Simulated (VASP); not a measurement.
Here is a VASP 6.6.1 calculation.

INCAR

```
SYSTEM = NaHf7O16
ALGO     = Normal         ! electronic algorithm
EDIFF    = 1E-6           ! SCF threshold, eV
ENCUT    = 520            ! plane-wave cutoff, eV
GGA      = PE             ! functional
GGA_COMPAT= .FALSE.      
ISIF     = 2              ! what is computed and relaxed
ISMEAR   = 0              ! smearing method
LASPH    = .TRUE.         ! aspherical terms in the spheres
LCHARG   = .FALSE.        ! write CHGCAR
LREAL    = .FALSE.        ! projectors in reciprocal space
LWAVE    = .FALSE.        ! write WAVECAR
NBANDS   = 104            ! bands
NELECT   = 174.0        
NELM     = 120            ! most SCF steps
PREC     = Accurate       ! precision mode
SIGMA    = 0.01           ! smearing width, eV
```

Contents of KPOINTS:

```
Automatic mesh
0
Gamma
  1 1 1
  0.25 0.25 0.25
```

File POSCAR:

```
NaHf7O16
1.0
   -0.8929106187      5.2124939765      5.2775973300
    4.2687115496      0.0000000000      5.2725637241
    5.1616221682      5.2124939765     -0.0050336059
Hf Na O
7 1 16
Direct
    0.4450359302      0.2621946607      0.0189122546
    0.9379433130      0.7697255166      0.5116484373
    0.0212982371      0.7723726341      0.9369906075
    0.5125258394      0.2789316047      0.4442254152
    0.0602247514      0.2343769754      0.4808059649
    0.5568115087      0.7294863437      0.9728006881
    0.9860907855      0.2268222311      0.0518717048
    0.4783301397      0.7281961332      0.5484977720
    0.1046017556      0.8635307955      0.6113535301
    0.6538530377      0.3310672489      0.0894523356
    0.1008982865      0.4155859344      0.1341447207
    0.6185217546      0.9296467753      0.6427672424
    0.3521203225      0.6481917013      0.9191906064
    0.8630131910      0.1676510674      0.3819161850
    0.3878560047      0.1168956517      0.3540977767
    0.8975304390      0.5805606754      0.8628781837
    0.3023112192      0.0210956367      0.0494292273
    0.8207718927      0.5182616341      0.5500291093
    0.0522342117      0.1251051597      0.8001533310
    0.5443324957      0.6136143083      0.2823438271
    0.2002487990      0.4797534797      0.4663670473
    0.7017212855      0.9644817113      0.9675076432
    0.4467233345      0.3452915273      0.7162010152
    0.9620308533      0.8718181933      0.1947330551
```

Potentials or basis: VASP PAW PBE potentials, release 64 (Hf_pv, Na_pv, O).

Launch:

```console
$ cat potpaw_PBE.64/Hf_pv/POTCAR potpaw_PBE.64/Na_pv/POTCAR potpaw_PBE.64/O/POTCAR > POTCAR
$ mpirun -np 1 vasp_std > vasp.out
```

Problem. What does it give for the largest force?

Solution. 0.251 eV/Å.

Forces in eV/Å, atoms in the order of the input:
```
Hf   0.069  0.053  0.137
Hf   0.115 -0.057 -0.013
Hf   0.027  0.031  0.110
Hf  -0.110  0.112  0.118
Hf  -0.034  0.118 -0.081
Hf  -0.067 -0.008  0.111
Hf   0.046 -0.038 -0.114
Na   0.021  0.000  0.009
O    0.074 -0.114 -0.093
O   -0.097 -0.026 -0.093
O   -0.121  0.023 -0.026
O   -0.088  0.002 -0.074
O    0.139  0.110 -0.031
O   -0.008  0.032  0.139
O    0.134 -0.160  0.140
O    0.098  0.011  0.022
O   -0.039 -0.014  0.038
O   -0.147  0.044  0.117
O   -0.057 -0.063 -0.023
O   -0.019 -0.068 -0.142
O    0.044 -0.038 -0.090
O    0.051 -0.038 -0.073
O   -0.049  0.034 -0.076
O    0.016  0.052 -0.013
```

Caveat: the k points lie up to 0.55 Å⁻¹ apart; the cell carries a net charge on a neutralising background, which shifts energy and pressure.

The PBE single point behind this (24 atoms in its input) took 3.9 min on one MPI rank of Intel Xeon (Emerald Rapids). The host was shared, so the time is rough.
